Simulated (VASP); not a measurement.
# Sc3Al (P-4m2) in VASP: further runs

The runs below take Sc3Al through single point, with PBEsol.

Everything below comes from runs of VASP 6.6.1. Logs are shortened: lines on timing, memory, paths and dates and some standing lists are left out, and cuts for length are marked.

## Step 1: The cell of the first run

Symmetry: P-4m2, No. 115, tetragonal system. Conventional cell: a = 4.375 Å, b = 4.375 Å, c = 4.375 Å, α = 90.00°, β = 90.00°, γ = 90.00°. Within 4.0 Å of Sc (site symmetry -4m2) lie 8 Sc at 3.02 to 3.16 Å and 4 Al at 3.09 Å. Sc (site symmetry 2mm) has 8 Sc at 3.02 to 3.16 Å and 4 Al at 3.02 to 3.16 Å within 4.0 Å. Al (site symmetry -4m2) has 12 Sc at 3.02 to 3.16 Å within 4.0 Å.

## Step 2: Single point, PBEsol (atoms displaced along a vibrational mode)

File INCAR:

```
ALGO = Fast
EDIFF = 1E-7
ENCUT = 520
GGA = PS
ISIF = 2
ISMEAR = 0
LASPH = T
LCHARG = F
LREAL = F
LWAVE = F
NBANDS = 26
NELM = 60
PREC = Accurate
SIGMA = 0.15
```

File KPOINTS:

```
k-points
0
Gamma
  12 12 12
```

File POSCAR:

```
Sc3Al
1.0
    4.3747949987      0.0000000000      0.0000000000
    0.0000000000      4.3747949987      0.0000000000
    0.0000000000      0.0000000000      4.3747949987
Sc Al
3 1
Direct
    0.5000000000      0.0000000000      0.5000000000
    0.0000000000      0.4771417861      0.5000000000
    0.5000000000      0.5228582139      0.0000000000
    0.0000000000      0.0000000000      0.0000000000
```

Potentials or basis: VASP PAW PBE potentials, release 64 (Sc_sv, Al).

The run is started by

```
cat potpaw_PBE.64/Sc_sv/POTCAR potpaw_PBE.64/Al/POTCAR > POTCAR
mpirun -np 1 vasp_std > vasp.out
```

OUTCAR:

```text
EDIFF = 1E-7
   ENCUT = 520
   GGA = PS
   ISIF = 2
   ISMEAR = 0
   LASPH = T
   LREAL = F
   NELM = 60
   PREC = Accurate

 ion  position               nearest neighbor table
   1  0.500  0.000  0.500-   2 3.02   3 3.02   3 3.02   2 3.02   4 3.09   4 3.09   4 3.09   4 3.09
                             3 3.16   3 3.16   2 3.16   2 3.16
   2  0.000  0.477  0.500-   1 3.02   4 3.02   4 3.02   1 3.02   3 3.10   3 3.10   3 3.10   3 3.10
                             1 3.16   4 3.16   1 3.16   4 3.16
   3  0.500  0.523  0.000-   1 3.02   4 3.02   1 3.02   4 3.02   2 3.10   2 3.10   2 3.10   2 3.10
                             1 3.16   4 3.16   1 3.16   4 3.16
   4  0.000  0.000  0.000-   2 3.02   3 3.02   2 3.02   3 3.02   1 3.09   1 3.09   1 3.09   1 3.09
                             3 3.16   3 3.16   2 3.16   2 3.16

  LATTYP: Found a simple cubic cell.
 ALAT       =     4.3747949987

  Lattice vectors:

 A1 = (   4.3747949987,   0.0000000000,   0.0000000000)
 A2 = (   0.0000000000,   4.3747949987,   0.0000000000)
 A3 = (   0.0000000000,   0.0000000000,   4.3747949987)

Analysis of symmetry for initial positions (statically):
=====================================================================
 Subroutine PRICEL returns:
 Original cell was already a primitive cell.

 Routine SETGRP: Setting up the symmetry group for a
 simple cubic supercell.

 Subroutine GETGRP returns: Found  8 space group operations
 (whereof  8 operations were pure point group operations)
 out of a pool of 48 trial point group operations.

The static configuration has the point symmetry D_2d.

Analysis of symmetry for dynamics (positions and initial velocities):
=====================================================================
 Subroutine PRICEL returns:
 Original cell was already a primitive cell.

 Routine SETGRP: Setting up the symmetry group for a
 simple cubic supercell.

 Subroutine GETGRP returns: Found  8 space group operations
 (whereof  8 operations were pure point group operations)
 out of a pool of 48 trial point group operations.

The dynamic configuration has the point symmetry D_2d.

 Subroutine INISYM returns: Found  8 space group operations
 (whereof  8 operations are pure point group operations),
 and found     1 'primitive' translations

----------------------------------------------------------------------------------------

                                     Primitive cell

  volume of cell :      83.7285

  direct lattice vectors                    reciprocal lattice vectors
     4.374794999  0.000000000  0.000000000     0.228582139  0.000000000  0.000000000
     0.000000000  4.374794999  0.000000000     0.000000000  0.228582139  0.000000000
     0.000000000  0.000000000  4.374794999     0.000000000  0.000000000  0.228582139

  length of vectors
     4.374794999  4.374794999  4.374794999     0.228582139  0.228582139  0.228582139

  position of ions in fractional coordinates (direct lattice)
     0.500000000  0.000000000  0.500000000
     0.000000000  0.477141786  0.500000000
     0.500000000  0.522858214  0.000000000
     0.000000000  0.000000000  0.000000000

  ion indices of the primitive-cell ions
   primitive index   ion index
                 1           1
                 2           2
                 3           3
                 4           4

----------------------------------------------------------------------------------------

 KPOINTS: k-points

Automatic generation of k-mesh.
 Grid dimensions read from file:
 generate k-points for:   12   12   12

 Generating k-lattice:

  Cartesian coordinates                     Fractional coordinates (reciprocal lattice)
     0.019048512  0.000000000  0.000000000     0.083333333  0.000000000  0.000000000
     0.000000000  0.019048512  0.000000000     0.000000000  0.083333333  0.000000000
     0.000000000  0.000000000  0.019048512     0.000000000  0.000000000  0.083333333

  Length of vectors
     0.019048512  0.019048512  0.019048512

  Shift w.r.t. Gamma in fractional coordinates (k-lattice)
     0.000000000  0.000000000  0.000000000

 Subroutine IBZKPT returns following result:
 ===========================================

 Found    196 irreducible k-points:

 Following reciprocal coordinates:
            Coordinates               Weight
  0.000000  0.000000  0.000000      1.000000
  0.083333  0.000000  0.000000      4.000000
  0.000000  0.083333  0.000000      2.000000
  0.166667  0.000000  0.000000      4.000000
  0.000000  0.166667  0.000000      2.000000
  0.250000  0.000000  0.000000      4.000000
[... 16 lines left out ...]
  0.000000  0.333333  0.083333      8.000000
  0.083333  0.000000  0.333333      8.000000
 [... further k-points ...]
   k-points           NKPTS =    196   k-points in BZ     NKDIM =    196   number of bands    NBANDS=     26
   number of dos      NEDOS =    301   number of ions     NIONS =      4
   total plane-waves  NPLWV =  46656
   dimension x,y,z NGX =    36 NGY =   36 NGZ =   36
   dimension x,y,z NGXF=    72 NGYF=   72 NGZF=   72
   ions per type =               3   1
   NGX,Y,Z   is equivalent  to a cutoff of  13.68, 13.68, 13.68 a.u.
   NGXF,Y,Z  is equivalent  to a cutoff of  27.36, 27.36, 27.36 a.u.
 SYSTEM =  unknown system
   PREC   = accura    normal or accurate (medium, high low for compatibility)
   ISTART =      0    job   : 0-new  1-cont  2-samecut
   ICHARG =      2    charge: 1-file 2-atom 10-const
   ISPIN  =      1    spin polarized calculation?
   LNONCOLLINEAR =      F non collinear calculations
   LSORBIT =      F    spin-orbit coupling
   LASPH  =      T    aspherical Exc in radial PAW
   ENCUT  =  520.0 eV  38.22 Ry    6.18 a.u.   8.13  8.13  8.13*2*pi/ulx,y,z
   NELM   =     60;   NELMIN=  2; NELMDL= -5     # of ELM steps
   EDIFF  = 0.1E-06   stopping-criterion for ELM
   LREAL  =      F    real-space projection
   EDIFFG = 0.1E-05   stopping-criterion for IOM
   NSW    =      0    number of steps for IOM
   IBRION =     -1    ionic relax: 0-MD 1-quasi-New 2-CG
   NFREE  =      0    steps in history (QN), initial steepest desc. (CG)
   ISIF   =      2    stress and relaxation
   ISYM   =      2    0-nonsym 1-usesym 2-fastsym
   POTIM  = 0.5000    time-step for ionic-motion
   TEBEG  =    0.0;   TEEND  =   0.0 temperature during run
   PSTRESS=    0.0 pullay stress
   NELECT =      36.0000    total number of electrons
   NUPDOWN=      -1.0000    fix difference up-down
   EMIN   =  10.00;   EMAX   =-10.00  energy-range for DOS
   EFERMI =   0.00;   METHOD = LEGACY
   ISMEAR =     0;   SIGMA  =   0.15  broadening in eV -4-tet -1-fermi 0-gaus
   EFERMI_NEDOS =   21; number of points for ismear=-14 and -15
   IALGO  =     68    algorithm
   IMIX   =      4    mixing-type and parameters
     AMIX     =   0.40;   BMIX     =  1.00
     AMIX_MAG =   1.60;   BMIX_MAG =  1.00
  volume/ion in A,a.u.               =      20.93       141.26
  Fermi-wavevector in a.u.,A,eV,Ry     =   1.235619  2.334982 20.772758  1.526755
  Thomas-Fermi vector in A             =   2.370261
   LORBIT       =      0    0 simple, 1 ext, 2 COOP (PROOUT), +10 PAW based schemes
   GGA     = PS    functional components
   LHFCALC =     F    Hartree Fock is set to
   AEXX    =    0.0000 exact exchange contribution
   IVDW    =     0    specifies the selected vdW correction
   LEPSILON=     F    determine dielectric tensor
   LRPA    =     F    only Hartree local field effects (RPA)
 non-spin polarized calculation
 RMM-DIIS sequential band-by-band and
 Gauss-broadening in eV      SIGMA  =   0.15
  energy-cutoff  :      520.00
  volume of cell :       83.73
 maximum number of plane-waves:      2301
 NGX is ok and might be reduce to    36

 number of electron      35.9999996 magnetization

 Free energy of the ion-electron system (eV)
  ---------------------------------------------------
  ext. energy  EPLUGINS =         0.00000000
  ---------------------------------------------------
  free energy    TOTEN  =       -24.91145536 eV

  energy without entropy =      -24.84978633  energy(sigma->0) =      -24.88062084

 E-fermi :   4.8530     XC(G=0): -10.3589

 val. band max:        4.8517498421   @ k =   0.1667   0.5000   0.4167
 cond. band min:       4.8572814026   @ k =   0.4167   0.0000   0.0000
 fundamental gap:      0.0055315604
 Fermi energy:         4.8529570822

 k-point     1 :       0.0000    0.0000    0.0000
  band No.  band energies     occupation
      1     -44.2659      2.00000
      2     -44.1509      2.00000
      3     -44.1415      2.00000
      4     -23.1908      2.00000
      5     -23.1908      2.00000
      6     -23.1866      2.00000
[... 18 lines left out ...]
     25       7.3094      0.00000
     26       8.4968      0.00000

 k-point     2 :       0.0833    0.0000    0.0000
  band No.  band energies     occupation
      1     -44.2641      2.00000
      2     -44.1523      2.00000
      3     -44.1419      2.00000
      4     -23.1884      2.00000
      5     -23.1864      2.00000
      6     -23.1783      2.00000
[... 18 lines left out ...]
     25       7.3942      0.00000
     26       8.4879      0.00000

 k-point     3 :       0.0000    0.0833    0.0000
  band No.  band energies     occupation
      1     -44.2642      2.00000
      2     -44.1521      2.00000
      3     -44.1420      2.00000
      4     -23.1863      2.00000
      5     -23.1863      2.00000
      6     -23.1800      2.00000
[... 572 lines left out ...]
 k-point    23 :       0.0000    0.3333    0.0833
  band No.  band energies     occupation
      1     -44.2399      2.00000
      2     -44.1726      2.00000
      3     -44.1453      2.00000
      4     -23.1441      2.00000
      5     -23.1283      2.00000
      6     -23.0734      2.00000
[... 18 lines left out ...]
     25       7.5607      0.00000
     26       7.7389      0.00000

 k-point    24 :       0.0833    0.0000    0.3333
  band No.  band energies     occupation
      1     -44.2390      2.00000
      2     -44.1744      2.00000
      3     -44.1445      2.00000
      4     -23.1490      2.00000
      5     -23.1289      2.00000
      6     -23.0727      2.00000
[... 18 lines left out ...]
     25       7.6147      0.00000
     26       7.7875      0.00000

 [... further k-points ...]

------------------------ aborting loop because EDIFF is reached ----------------------------------------

  FORCE on cell =-STRESS in cart. coord.  units (eV):
  Direction    XX          YY          ZZ          XY          YZ          ZX
  --------------------------------------------------------------------------------------
  -------------------------------------------------------------------------------------
  Total        0.1148634      0.1454964      0.1148634      0.0000000      0.0000000      0.0000000
  in kB        2.1979564      2.7841306      2.1979564      0.0000000      0.0000000      0.0000000
  external PRESSURE =       2.3933478 kB  Pullay stress =       0.0000000 kB

 VOLUME and BASIS-vectors are now :
 -----------------------------------------------------------------------------
  energy-cutoff  :      520.00
  volume of cell :       83.73
      direct lattice vectors                 reciprocal lattice vectors
     4.374794999  0.000000000  0.000000000     0.228582139  0.000000000  0.000000000
     0.000000000  4.374794999  0.000000000     0.000000000  0.228582139  0.000000000
     0.000000000  0.000000000  4.374794999     0.000000000  0.000000000  0.228582139

 POSITION                                       TOTAL-FORCE (eV/Angst)
 -----------------------------------------------------------------------------------
      2.18740      0.00000      2.18740        -0.000000      0.000000      0.000000
      0.00000      2.08740      2.18740        -0.000000      0.597665      0.000000
      2.18740      2.28740      0.00000         0.000000     -0.597665     -0.000000
      0.00000      0.00000      0.00000        -0.000000      0.000000      0.000000
 -----------------------------------------------------------------------------------
    total drift:                                0.000000      0.000000      0.000000

  FREE ENERGIE OF THE ION-ELECTRON SYSTEM (eV)
  ---------------------------------------------------
  free  energy   TOTEN  =       -24.9114553587 eV

  energy  without entropy=      -24.8497863280  energy(sigma->0) =      -24.88062084
```

It took 9.5 min on 1 thread of Intel Xeon Platinum 8375C at 2.90GHz (Ice Lake), shared host; peak memory 0.47 GiB.

Results:

```yaml
Free_energy: -24.9115 eV
Pressure: 0.2 GPa
Largest_force: 0.598 eV/Å
Band_gap_on_the_k_mesh: zero (bands 18 and 19 overlap by 1.35 eV)
```

Forces on the atoms (eV/Å):
```
Sc   0.000  0.000  0.000
Sc   0.000  0.598  0.000
Sc   0.000 -0.598  0.000
Al   0.000  0.000  0.000
```

Caveat: the cell differs from its parent crystal (atoms displaced along a vibrational mode); the PAW data sets were made with another functional, which shifts forces and pressure a little.

## Step 3: Single point, PBEsol (atoms displaced along a vibrational mode)

File INCAR:

```
ALGO = Fast
EDIFF = 1E-7
ENCUT = 520
GGA = PS
ISIF = 2
ISMEAR = 0
LASPH = True
LCHARG = True
LELF = True
LREAL = False
LVHAR = True
LWAVE = False
NBANDS = 26
NELM = 80
PREC = Accurate
SIGMA = 0.15
```

KPOINTS is that of step 2.

File POSCAR:

```
Sc3Al
1.0
    4.3747949987      0.0000000000      0.0000000000
    0.0000000000      4.3747949987      0.0000000000
    0.0000000000      0.0000000000      4.3747949987
Sc Al
3 1
Direct
    0.5000000000      0.0000000000      0.5000000000
    0.0000000000      0.5114291070      0.5000000000
    0.5000000000      0.4885708930      0.0000000000
    0.0000000000      0.0000000000      0.0000000000
```

Potentials or basis: VASP PAW PBE potentials, release 64 (Sc_sv, Al).

The run is started by

```
cat potpaw_PBE.64/Sc_sv/POTCAR potpaw_PBE.64/Al/POTCAR > POTCAR
mpirun -np 1 vasp_std > vasp.out
```

OUTCAR:

```text
EDIFF = 1E-7
   ENCUT = 520
   GGA = PS
   ISIF = 2
   ISMEAR = 0
   LASPH = True
   LREAL = False
   NELM = 80
   PREC = Accurate

 ion  position               nearest neighbor table
   1  0.500  0.000  0.500-   2 3.06   3 3.06   3 3.06   2 3.06   4 3.09   4 3.09   4 3.09   4 3.09
                             2 3.13   2 3.13   3 3.13   3 3.13
   2  0.000  0.511  0.500-   1 3.06   4 3.06   4 3.06   1 3.06   3 3.10   3 3.10   3 3.10   3 3.10
                             1 3.13   4 3.13   4 3.13   1 3.13
   3  0.500  0.489  0.000-   1 3.06   4 3.06   1 3.06   4 3.06   2 3.10   2 3.10   2 3.10   2 3.10
                             4 3.13   1 3.13   1 3.13   4 3.13
   4  0.000  0.000  0.000-   2 3.06   3 3.06   2 3.06   3 3.06   1 3.09   1 3.09   1 3.09   1 3.09
                             2 3.13   2 3.13   3 3.13   3 3.13

  LATTYP: Found a simple cubic cell.
 ALAT       =     4.3747949987

  Lattice vectors:

 A1 = (   4.3747949987,   0.0000000000,   0.0000000000)
 A2 = (   0.0000000000,   4.3747949987,   0.0000000000)
 A3 = (   0.0000000000,   0.0000000000,   4.3747949987)

Analysis of symmetry for initial positions (statically):
=====================================================================
 Subroutine PRICEL returns:
 Original cell was already a primitive cell.

 Routine SETGRP: Setting up the symmetry group for a
 simple cubic supercell.

 Subroutine GETGRP returns: Found  8 space group operations
 (whereof  8 operations were pure point group operations)
 out of a pool of 48 trial point group operations.

The static configuration has the point symmetry D_2d.

Analysis of symmetry for dynamics (positions and initial velocities):
=====================================================================
 Subroutine PRICEL returns:
 Original cell was already a primitive cell.

 Routine SETGRP: Setting up the symmetry group for a
 simple cubic supercell.

[... 126 lines left out ...]
   IMIX   =      4    mixing-type and parameters
     AMIX     =   0.40;   BMIX     =  1.00
     AMIX_MAG =   1.60;   BMIX_MAG =  1.00
  volume/ion in A,a.u.               =      20.93       141.26
  Fermi-wavevector in a.u.,A,eV,Ry     =   1.235619  2.334982 20.772758  1.526755
  Thomas-Fermi vector in A             =   2.370261
   LORBIT       =      0    0 simple, 1 ext, 2 COOP (PROOUT), +10 PAW based schemes
   GGA     = PS    functional components
   LHFCALC =     F    Hartree Fock is set to
   AEXX    =    0.0000 exact exchange contribution
   IVDW    =     0    specifies the selected vdW correction
   LEPSILON=     F    determine dielectric tensor
   LRPA    =     F    only Hartree local field effects (RPA)
 non-spin polarized calculation
 RMM-DIIS sequential band-by-band and
 Gauss-broadening in eV      SIGMA  =   0.15
  energy-cutoff  :      520.00
  volume of cell :       83.73
 maximum number of plane-waves:      2301
 NGX is ok and might be reduce to    36

 number of electron      35.9999995 magnetization

 Free energy of the ion-electron system (eV)
  ---------------------------------------------------
  ext. energy  EPLUGINS =         0.00000000
  ---------------------------------------------------
  free energy    TOTEN  =       -24.95624529 eV

  energy without entropy =      -24.89498889  energy(sigma->0) =      -24.92561709

 E-fermi :   4.8500     XC(G=0): -10.3600

 val. band max:        4.8482604825   @ k =   0.2500   0.1667   0.1667
 cond. band min:       4.8505699476   @ k =   0.5000   0.4167   0.1667
 fundamental gap:      0.0023094652
 Fermi energy:         4.8500490746

 k-point     1 :       0.0000    0.0000    0.0000
  band No.  band energies     occupation
      1     -44.2647      2.00000
      2     -44.1476      2.00000
      3     -44.1451      2.00000
      4     -23.1884      2.00000
      5     -23.1884      2.00000
      6     -23.1873      2.00000
[... 685 lines left out ...]
     25       7.6430      0.00000
     26       7.7529      0.00000

 [... further k-points ...]

------------------------ aborting loop because EDIFF is reached ----------------------------------------

  FORCE on cell =-STRESS in cart. coord.  units (eV):
  Direction    XX          YY          ZZ          XY          YZ          ZX
  --------------------------------------------------------------------------------------
  -------------------------------------------------------------------------------------
  Total        0.0682200      0.0769031      0.0682200      0.0000000     -0.0000000      0.0000000
  in kB        1.3054173      1.4715712      1.3054173      0.0000000     -0.0000000      0.0000000
  external PRESSURE =       1.3608019 kB  Pullay stress =       0.0000000 kB

 VOLUME and BASIS-vectors are now :
 -----------------------------------------------------------------------------
  energy-cutoff  :      520.00
  volume of cell :       83.73
      direct lattice vectors                 reciprocal lattice vectors
     4.374794999  0.000000000  0.000000000     0.228582139  0.000000000  0.000000000
     0.000000000  4.374794999  0.000000000     0.000000000  0.228582139  0.000000000
     0.000000000  0.000000000  4.374794999     0.000000000  0.000000000  0.228582139

 POSITION                                       TOTAL-FORCE (eV/Angst)
 -----------------------------------------------------------------------------------
      2.18740      0.00000      2.18740         0.000000      0.000000     -0.000000
      0.00000      2.23740      2.18740         0.000000     -0.298523     -0.000000
      2.18740      2.13740      0.00000        -0.000000      0.298523      0.000000
      0.00000      0.00000      0.00000         0.000000      0.000000     -0.000000
 -----------------------------------------------------------------------------------
    total drift:                                0.000000      0.000000     -0.000000

  FREE ENERGIE OF THE ION-ELECTRON SYSTEM (eV)
  ---------------------------------------------------
  free  energy   TOTEN  =       -24.9562452922 eV

  energy  without entropy=      -24.8949888876  energy(sigma->0) =      -24.92561709
```

It took 8.8 min on 1 thread of Intel Xeon Platinum 8375C at 2.90GHz (Ice Lake), shared host; peak memory 0.47 GiB.

Results:

```
Free energy            : -24.9562 eV
Pressure               : 0.1 GPa
Largest force          : 0.299 eV/Å
Band gap on the k mesh : zero (bands 18 and 19 overlap by 1.33 eV)
```

Forces in eV/Å, atoms in the order of the input:
```
Sc   0.000  0.000  0.000
Sc   0.000 -0.299  0.000
Sc   0.000  0.299  0.000
Al   0.000  0.000  0.000
```

Caveat: the cell differs from its parent crystal (atoms displaced along a vibrational mode); the PAW data sets were made with another functional, which shifts forces and pressure a little.
